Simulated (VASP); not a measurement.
Input of a VASP 6.6.1 run:

File INCAR:

```
ALGO = Normal ; EDIFF = 1E-6
ENCUT = 500 ; GGA = PE
GGA_COMPAT = F ; ISIF = 2
ISMEAR = -1 ; LASPH = T
LCHARG = T ; LELF = T
LREAL = F ; LVHAR = T
LWAVE = F ; NBANDS = 19
NELM = 120 ; PREC = Accurate
SIGMA = 0.15
```

File KPOINTS:

```
k-points
0
Gamma
  3 3 1
```

File POSCAR:

```
AlPtAu
1.0
    3.2811861500      0.0711055400     -0.0650633700
   -1.5790146600      3.0207032200      0.0544153200
   -0.1062480900      0.0412641800      5.3275171700
Al Au Pt
1 1 1
Direct
    0.4661050000      0.2641560000      0.3103810000
    0.7550090000      0.9029780000      0.5601520000
    1.1157310000      0.5812130000      1.0565880000
```

Potentials or basis: VASP PAW PBE potentials, release 64 (Al, Au, Pt).

The run is started by

```console
$ cat potpaw_PBE.64/Al/POTCAR potpaw_PBE.64/Au/POTCAR potpaw_PBE.64/Pt/POTCAR > POTCAR
$ mpirun -np 1 vasp_std > vasp.out
```

Predict the pressure.

19.1 GPa.

Estimate the band gap on the k mesh.

zero (bands 12 and 13 overlap by 0.16 eV).

Estimate the largest force.

4.510 eV/Å.

Forces in eV/Å, atoms in the order of the input:
```
Al  -0.808 -0.610 -2.119
Au   1.385 -0.316  4.280
Pt  -0.577  0.926 -2.161
```

Caveat: the k points lie up to 1.18 Å⁻¹ apart, too coarse for converged energies, forces and pressures; spin-orbit coupling is left out, which moves the levels of the heavy elements; forces of over 1 eV/Å act on the atoms, so gaps and moduli don't describe the material at rest.

Time and hardware: the PBE single point behind this (3 atoms in its input) needed 17 s of wall time on one MPI rank of Intel Xeon 8259CL. The host was shared with other jobs.
